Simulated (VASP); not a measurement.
Input of a VASP 6.6.1 run:

Contents of INCAR:

```
SYSTEM = HfAs2S2
PREC = Accurate ; ENCUT = 400
EDIFF = 1E-6 ; ISMEAR = 0
SIGMA = 0.04 ; LREAL = .FALSE.
LASPH = .TRUE. ; NELM = 120
ALGO = Normal ; ISIF = 2
LWAVE = .FALSE. ; LCHARG = .FALSE.
LDIPOL = .TRUE. ; IDIPOL = 3
DIPOL = 0.5 0.5 0.493 ; GGA = RE
IVDW = 12 ; NBANDS = 24
GGA_COMPAT = .FALSE. ; NELMDL = -8
```

File KPOINTS:

```
regular mesh
0
G
  12 12 1
  0 0 0
```

Contents of POSCAR:

```
HfAs2S2
1.0
    3.5872878843      0.0000000000      0.0000000000
   -1.7936439421      3.1066824385      0.0000000000
    0.0000000000      0.0000000000     22.4800000000
S Hf As
2 1 2
Direct
    0.3333333333      0.6666666667      0.3381108973
    0.6666666667      0.3333333333      0.4689597238
    0.0000000000      0.0000000000      0.4036069543
    0.0000000000      0.0000000000      0.5954241543
    0.6666666667      0.3333333333      0.6574214020
```

Potentials or basis: VASP PAW PBE potentials, release 64 (S, Hf_pv, As).

Run with:

```bash
$ cat potpaw_PBE.64/S/POTCAR potpaw_PBE.64/Hf_pv/POTCAR potpaw_PBE.64/As/POTCAR > POTCAR
$ mpirun -np 1 vasp_std > vasp.out
```

Q: Predict the largest force.

A: 0.079 eV/Å.

Q: Predict the band gap on the k mesh.

A: 0.28 eV (least direct gap 1.11 eV).

Q: What does it give for the dispersion energy per atom?

A: -0.561 eV.

Forces in eV/Å, atoms in the order of the input:
```
S    0.000  0.000  0.070
S    0.000  0.000 -0.068
Hf   0.000  0.000 -0.002
As   0.000  0.000 -0.078
As   0.000  0.000  0.079
```

Caveat: the PAW data sets were made with another functional, which shifts forces and pressure a little; spin-orbit coupling is left out, which moves the levels of the heavy elements.

Time and hardware: the revPBE+D3(BJ) single point behind this (5 atoms in its input) took 92 s on one MPI rank of Intel Xeon 8481C. The host was shared with other jobs, which can slow a run.
